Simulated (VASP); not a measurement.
Set up this calculation in VASP 6.6.1, as the native input.

| Item | Value |
| --- | --- |
| Task | single point |
| Functional | PBEsol |
| Potentials or basis | VASP PAW PBE potentials, release 64 (O, H, N) |
| Cutoff | 520 eV |
| k mesh | 1 × 1 × 1 |
| Occupations | fermi-dirac, width 0.02 eV |
| Spin | no spin polarisation |
| Dipole correction | no |
| Further INCAR settings | ALGO = Normal; EDIFF = 1e-06; NBANDS = 56 |

The structure of H19NO8 lies in POSCAR:

```
H19NO8
1.0
    7.1315270000      0.0000000000      0.0000000000
    0.0000000000      7.1315270000      0.0000000000
    0.0000000000      0.0000000000      7.1315270000
O H N
8 19 1
Direct
    0.5891024461      0.1170015903      0.0999084768
    0.2734757928      0.5977822141      0.5235624853
   -0.0964169385      0.1349360382      0.4219292727
    1.1092294820      0.4473936648      0.2577288146
    0.3965069472     -0.0122133731      0.3993534624
    0.4515582708      0.3546785983      0.6959519329
    0.2207802060      0.2745414832      0.9670159000
    0.7012242960      0.9606638242      0.7559250635
    0.6063778487      0.2515870724      0.0784404238
    0.6263034551      0.0654978941     -0.0286193967
    0.3079003978      0.7225941934      0.4748492153
    0.2220562300      0.5242916419      0.4160819976
   -0.1721931362      0.1031055481      0.3127801381
   -0.1716743132      0.1042834164      0.5304754508
    1.0404083165      0.3657842142      0.3373471067
    1.1600741328      0.3652653913      0.1481029238
    0.2754108622      0.0538594329      0.3825407939
    0.4614579739      0.0144989986      0.2864463670
    0.3856817761      0.4518106711      0.6266119444
    0.4786211985      0.2448283516      0.6182687102
    0.3003984981      0.3135373392      0.8479109733
    0.3064000178      0.1792603463      1.0293868340
    0.6399470969      0.8378570256      0.7339522097
    0.8332156633      0.8992884694      0.7915135146
    0.0900087737      1.0013002825      0.7516903463
    0.1008479671      0.8865562733      0.9648284302
    0.1176045467      0.7688956376      0.7527139700
    0.0532704987      0.8784093505      0.8226428926
```

One way to write it, as run:

INCAR

```
SYSTEM = H19NO8
ALGO = Normal ; EDIFF = 1E-6
ENCUT = 520 ; GGA = PS
GGA_COMPAT = .FALSE. ; ISIF = 2
ISMEAR = -1 ; LASPH = .TRUE.
LCHARG = .TRUE. ; LELF = .TRUE.
LREAL = .FALSE. ; LVHAR = .TRUE.
LWAVE = .FALSE. ; NBANDS = 56
NELM = 120 ; PREC = Accurate
SIGMA = 0.02
```

KPOINTS

```
k-points
0
G
  1 1 1
  0 0 0
```

Potentials or basis: VASP PAW PBE potentials, release 64 (O, H, N).

Run with:

```console
$ cat potpaw_PBE.64/O/POTCAR potpaw_PBE.64/H/POTCAR potpaw_PBE.64/N/POTCAR > POTCAR
$ mpirun -np 1 vasp_gam > vasp.out
```

Results of the run:

```
Pressure      : -0.3 GPa
Largest force : 2.635 eV/Å
```

Caveat: the k points lie up to 0.88 Å⁻¹ apart, too coarse for converged energies, forces and pressures; the atoms stand as in a frame of molecular dynamics; the PAW data sets were made with another functional, which shifts forces and pressure a little.

Wall time 100 s on 1 thread of Intel Xeon 8481C (shared host), peak memory 0.38 GiB.
